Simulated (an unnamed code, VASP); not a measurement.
TePb: VASP beside the unnamed code

```xyz
2
Lattice="4.1649 0.0000 0.0000 0.0000 4.1649 0.0000 0.0000 0.0000 4.1649" Properties=species:S:1:pos:R:3 pbc="T T T"
Te    2.0824    2.0824    2.0824
Pb    0.0000    0.0000    0.0000
```

Alike in both runs: task single point; functional LDA; k mesh 10 × 10 × 10; occupations gaussian, width 0.1 eV; no spin polarisation.

```csv
,VASP,unnamed code
version,VASP 6.6.1,unnamed code
potentials or method,"VASP PAW LDA potentials, release 64 (Te, Pb_d)","scalar-relativistic, plane waves, PAW"
plane-wave cutoff (eV),500,420
valence electrons in the cell,20,30
```

```csv
,VASP,unnamed code,unnamed code less VASP
gap on the k mesh at the Fermi level (eV),none,none,-
pressure (GPa),-7.0,-7.0,-0.02
```

LDA's correlation is that of Perdew and Zunger in VASP and of Perdew and Wang (1992) in the unnamed code. A gap of «none» marks a metal or a gap that the smearing closes. VASP's potentials hold 20 valence electrons a cell and the unnamed code's 30, so a difference there can come from the potentials and not from the codes.

Neither program's run includes spin-orbit coupling.

Time and hardware:

- unnamed code: 8.6 s of wall time on 1 thread (processor not recorded), started by `dft run input.yaml --threads 1 --pin off --max-ram 1331MiB --backend cpu --events-out ev --progress --plain --runs-dir out`.

Each run was timed once on a host shared with other jobs, which can slow it. A time includes anything else that the run computed. The unnamed code was a development build. These times show the scale of the cost.
